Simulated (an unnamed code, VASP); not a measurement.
One calculation of BeS, two programs

Contents of INCAR:

```
ALGO     = Normal         # electronic algorithm
EDIFF    = 1E-6           # SCF threshold, eV
ENCUT    = 600            # plane-wave cutoff, eV
GGA_COMPAT= False        
ISIF     = 2              # what is computed and relaxed
ISMEAR   = 0              # smearing method
LASPH    = True           # aspherical terms in the spheres
LCHARG   = True           # write CHGCAR
LELF     = True           # ELF
LREAL    = False          # projectors in reciprocal space
LVHAR    = True         
LWAVE    = False          # write WAVECAR
NBANDS   = 11             # bands
NELM     = 120            # most SCF steps
PREC     = Accurate       # precision mode
SIGMA    = 0.02           # smearing width, eV
```

The input KPOINTS:

```
k-points
0
Gamma
  8 8 8
```

The input POSCAR:

```
BeS
1.0
    0.0000000000      2.3980339714      2.3980339714
    2.3980339714      0.0000000000      2.3980339714
    2.3980339714      2.3980339714      0.0000000000
Be S
1 1
Direct
    0.0000000000      0.0000000000      0.0000000000
    0.2500000000      0.2500000000      0.2500000000
```

Input for the unnamed code:

```yaml
crystal:
  lattice:
    - [0.0, 2.3980339714, 2.3980339714]
    - [2.3980339714, 0.0, 2.3980339714]
    - [2.3980339714, 2.3980339714, 0.0]
  atoms:
    - { symbol: Be, position: [0.0, 0.0, 0.0] }
    - { symbol: S, position: [0.25, 0.25, 0.25] }
basis:
  ecutwfc: 420
kpoints:
  mp_grid: { grid: [8, 8, 8] }
  band_path:
    path:
      - [[0.0, 0.0, 0.0], [-0.5, -0.5, 0.0], [-0.375, -0.375, 0.25]]
      - [[-0.375, 0.0, 0.375], [0.0, 0.0, 0.0], [0.0, 0.0, 0.5], [-0.5, -0.25, 0.25], [-0.5, -0.5, 0.0]]
    npoints: 10
hamiltonian:
  xc: lda
  pseudopotentials: { kind: paw, paw: { folder: soft_1 } }
scf:
  occupations: { method: gaussian, width: 0.02 }
  n_extra_bands: 7
output:
  forces: true
  stress: true
  eigenvalues: true
```

Alike in both runs: task single point; functional LDA; k mesh 8 × 8 × 8; occupations gaussian, width 0.02 eV; no spin polarisation.

```csv
,VASP,unnamed code
version,VASP 6.6.1,unnamed code
potentials or method,"VASP PAW LDA potentials, release 64 (Be, S), cutoff 600 eV","scalar-relativistic, plane waves, PAW"
valence electrons in the cell,8,8
```

|  | VASP | unnamed code | unnamed code less VASP |
| --- | --- | --- | --- |
| gap on the k mesh at the Fermi level (eV) | 2.83 | 2.83 | -0.006 |
| least direct gap on the mesh (eV) | 5.53 | 5.50 | -0.025 |
| pressure (GPa) | 0.1 | 0.0 | -0.09 |

LDA's correlation is that of Perdew and Zunger in VASP and of Perdew and Wang (1992) in the unnamed code.

Run times:

- unnamed code: 0.82 s of wall time on 2 threads of an AMD EPYC 7R13 (Zen 3), started by `dft run input.yaml --threads 2 --pin off --max-ram 32768MiB --backend cpu --events-out ev --progress --plain --runs-dir out`.

Each run was timed once on a host shared with other jobs, which can slow it. A run may also have computed things that aren't shown. The unnamed code was a development build.
